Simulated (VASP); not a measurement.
Input of a VASP 6.6.1 run:

INCAR

```
PREC = Accurate
ENCUT = 500
EDIFF = 1E-6
ISMEAR = -1
SIGMA = 0.05
LREAL = F
LASPH = T
NELM = 120
ALGO = Normal
ISIF = 2
LWAVE = F
LCHARG = F
GGA = PS
NBANDS = 44
GGA_COMPAT = F
```

Contents of KPOINTS:

```
regular mesh
0
Gamma
  4 4 4
```

Contents of POSCAR:

```
NbSb2Au
1.0
    4.9770999951     -2.6902482257      0.4441767414
    4.9771183159      2.6903174791      0.4443977819
   -2.7265573636      0.0002337416      6.2399317185
Nb Sb Au
2 4 2
Direct
    0.5904518291      0.3458598100      0.8227854626
    0.3391687756      0.5971055178      0.3228715285
    0.3690498955      0.1264208838      0.4163317978
    0.0789361626      0.8337358749      0.6805604907
    0.1197488344      0.3757547539     -0.0836448772
    0.8270179321      0.0855121343      0.1804777048
    0.6223848589      0.7800302947      0.7245329777
    0.7732757394      0.6289872884      0.2245560840
```

Potentials or basis: VASP PAW PBE potentials, release 64 (Nb_sv, Sb, Au).

Run with:

```sh
$ cat potpaw_PBE.64/Nb_sv/POTCAR potpaw_PBE.64/Sb/POTCAR potpaw_PBE.64/Au/POTCAR > POTCAR
$ mpirun -np 1 vasp_std > vasp.out
```

(1) What does it give for the largest force?

(2) Predict the pressure.

(3) Predict the band gap on the k mesh.

## Answers

(1) 0.009 eV/Å.

(2) -0.2 GPa.

(3) zero (band 34 reaches 9.68 eV, above the bottom of band 35 at 9.30 eV).

Caveat: the PAW data sets were made with another functional, which shifts forces and pressure a little; spin-orbit coupling is left out, which moves the levels of the heavy elements.

Run time: the PBEsol single point behind this (8 atoms in its input) needed 9.4 min of wall time on one MPI rank of Intel Xeon 8259CL. The host was shared with other jobs, which can slow a run.
